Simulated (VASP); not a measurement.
# GaSb: single point with PBEsol

GaSb:

```
Ga Sb
1.0
     0.02445    3.04956    3.02511
     3.04956    0.02445    3.02511
     3.07400    3.07400    0.00000
Ga Sb
1 1
Direct
  0.00123 0.00123 0.99877
  0.24877 0.24877 0.25123
```

This cell differs from its parent crystal: strained cell.

* Program: VASP 6.6.1
* Task: single point
* Functional: PBEsol
* Potentials or basis: VASP PAW PBE potentials, release 64 (Ga_d, Sb)
* Cutoff: 500 eV
* k mesh: 10 × 10 × 10
* Occupations: gaussian, width 0.1 eV
* Spin: no spin polarisation
* Dipole correction: no
* Further INCAR settings: ALGO = Normal; EDIFF = 1e-06; NBANDS = 16

The pressure is 0.8 GPa and the band gap on the k mesh is 0.07 eV.

Stress tensor (GPa, compression positive):
```
 0.73 -0.64  0.00
-0.64  0.73  0.00
 0.00  0.00  1.07
```

Levels at points of the mesh, in eV from the valence-band top:
```csv
k point,band 5,band 6,band 7,band 8,band 9,band 10,band 11,band 12,band 13,band 14
"(0.00, 0.00, 0.00)",-15.03,-11.68,-0.13,-0.04,0.00,0.07,2.64,2.69,2.78,5.60
"(0.50, 0.00, 0.00)",-15.03,-9.97,-6.52,-1.33,-1.22,0.26,3.59,3.68,6.22,9.34
"(0.50, 0.50, 0.00)",-15.03,-9.13,-6.94,-2.82,-2.64,0.69,1.08,8.69,8.78,10.09
"(0.00, 0.00, 0.50)",-15.03,-10.03,-6.55,-1.20,-1.19,0.41,3.69,3.70,6.30,9.20
"(0.50, 0.00, 0.50)",-15.03,-9.15,-6.98,-2.69,-2.68,0.79,1.09,8.70,8.71,10.07
```

Run time: 3 min on 1 thread of Intel Xeon 8481C, on a shared host, peak memory 0.29 GiB.

Caveat: the cell differs from its parent crystal (strained cell); semilocal functionals underestimate gaps, and a narrow one can read as zero; the PAW data sets were made with another functional, which shifts forces and pressure a little; spin-orbit coupling is left out, which moves the levels of the heavy elements. A k mesh can miss the band edges.
